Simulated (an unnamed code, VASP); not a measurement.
**Two plane-wave programs on LuH2**

```xyz
3
Lattice="0.0000 2.5130 2.5130 2.5130 0.0000 2.5130 2.5130 2.5130 0.0000" Properties=species:S:1:pos:R:3 pbc="T T T"
Lu    0.0000    0.0000    0.0000
H     1.2565    1.2565    1.2565
H     3.7694    3.7694    3.7694
```

Alike in both runs: task single point; functional r2SCAN; k mesh 14 × 14 × 14; occupations gaussian, width 0.05 eV; no spin polarisation.

|  | VASP | unnamed code |
| --- | --- | --- |
| version | VASP 6.6.1 | unnamed code |
| potentials or method | VASP PAW PBE potentials, release 64 (Lu, H), cutoff 520 eV | scalar-relativistic, plane waves, PAW |
| valence electrons in the cell | 27 | 27 |

```csv
,VASP,unnamed code,unnamed code less VASP
gap on the k mesh at the Fermi level (eV),none,none,-
pressure (GPa),-1.4,-1.9,-0.47
```

VASP's potentials were made for PBE, not for r2SCAN. A gap of «none» marks a metal or a gap that the smearing closes. The functional is the same, so the differences come from potentials, cutoffs and numerics.

Neither program's run includes spin-orbit coupling.

Time and hardware:

- unnamed code: 5.7 s of wall time on 1 thread of an Intel Xeon Platinum 8375C (Ice Lake), started by `dft run input.yaml --threads 1 --pin off --max-ram 2560MiB --backend cpu --events-out ev --progress --plain --runs-dir out`.

Each time is that of a single run on a host shared with other jobs, which can slow it. A time includes anything else that the run computed. The unnamed code was a development build. These times show the scale of the cost.
